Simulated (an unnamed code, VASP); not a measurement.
MoS2: VASP beside the unnamed code

```xyz
6
Lattice="-3.1856 0.0000 0.0000 -1.5928 -2.7588 0.0000 -0.7966 -0.4599 14.5105" Properties=species:S:1:pos:R:3 pbc="T T T"
Mo   -1.5928   -0.9196    3.6276
Mo   -3.1856   -1.8392   10.8828
S    -1.5928   -0.9196    9.3203
S    -3.1856   -1.8392    2.0651
S    -1.5928   -0.9196   12.4454
S    -3.1856   -1.8392    5.1902
```

Alike in both runs: task single point; functional PBE; k mesh 10 × 10 × 2; occupations gaussian, width 0.05 eV; no spin polarisation.

|  | VASP | unnamed code |
| --- | --- | --- |
| version | VASP 6.6.1 | unnamed code |
| potentials or method | VASP PAW PBE potentials, release 64 (Mo_sv, S) | scalar-relativistic, plane waves, PAW |
| plane-wave cutoff (eV) | 500 | 420 |
| valence electrons in the cell | 52 | 52 |

VASP gave:

| Item | Value |
| --- | --- |
| gap on the k mesh at the Fermi level (eV) | 1.55 |
| least direct gap on the mesh (eV) | 1.91 |
| pressure (GPa) | -0.1 |
| rms of the force components (eV/Å) | 0.008 |

Task: What did the unnamed code give for the same quantities?

Result: gap on the k mesh at the Fermi level (eV): 1.54; least direct gap on the mesh (eV): 1.91; pressure (GPa): 0.0; rms of the force components (eV/Å): 0.003.

Atom by atom the forces differ by 0.006 eV/Å (rms over components).

Cost of the runs:

- unnamed code: 3.9 s of wall time on 2 threads of a virtual AMD Turin (Zen 5), started by `dft run input.yaml --threads 2 --pin off --max-ram 5120MiB --backend cpu --events-out ev --progress --plain --runs-dir out`.

Each run was timed once on a host shared with other jobs, which can slow it. A run may also have computed things that aren't shown. The unnamed code was a development build. These times show the scale of the cost.
